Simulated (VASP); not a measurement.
Write the native input for VASP 6.6.1 that does the following.

* Task: electric field gradients
* Functional: LDA
* Potentials or basis: VASP PAW LDA potentials, release 64 (Mo_sv, S)
* Cutoff: 520 eV
* k mesh: 10 × 10 × 3
* Occupations: fermi-dirac, width 0.03 eV
* Spin: no spin polarisation
* Dipole correction: no
* Further INCAR settings: ALGO = Normal; EDIFF = 1e-08; NBANDS = 35

The structure of MoS2 lies in POSCAR:

```
MoS2
1.0
    3.1610016016      0.0000000000      0.0000000000
   -1.5805008008      2.7375076884      0.0000000000
    0.0000000000      0.0000000000     12.5409000000
Mo S
2 4
Direct
    0.3333333333      0.6666666667      0.2500000000
    0.6666666667      0.3333333333      0.7500000000
    0.3333333333      0.6666666667      0.6275000000
    0.6666666667      0.3333333333      0.1275000000
    0.3333333333      0.6666666667      0.8725000000
    0.6666666667      0.3333333333      0.3725000000
```

This cell differs from its parent crystal: zz strain of +2 %.

The input as run:

INCAR

```
  ALGO = Normal
  EDIFF = 1E-8
  ENCUT = 520
  ISIF = 2
  ISMEAR = -1
  LASPH = T
  LCHARG = F
  LEFG = T
  LREAL = F
  LWAVE = F
  NBANDS = 35
  NELM = 60
  PREC = Accurate
  SIGMA = 0.03
```

KPOINTS

```
k-points
0
Gamma
  10 10 3
```

Potentials or basis: VASP PAW LDA potentials, release 64 (Mo_sv, S).

Run with:

```bash
$ cat potpaw_LDA.64/Mo_sv/POTCAR potpaw_LDA.64/S/POTCAR > POTCAR
$ mpirun -np 1 vasp_std > vasp.out
```

It gave:

```
Pressure                                : -2.1 GPa
Largest force                           : 0.150 eV/Å
Band gap on the k mesh                  : 0.98 eV (least direct gap 1.90 eV)
Largest electric field gradient by atom : Mo -88.2; S -58.5 V/Å²
```

Caveat: the cell differs from its parent crystal (zz strain of +2 %); without QUAD_EFG the Cq values of the log hold for a quadrupole moment of 1 mb, not for the nuclei.

Wall time 89 s on 1 thread of AMD EPYC 9755 128-Core Processor, on a shared host, peak memory 0.19 GiB.
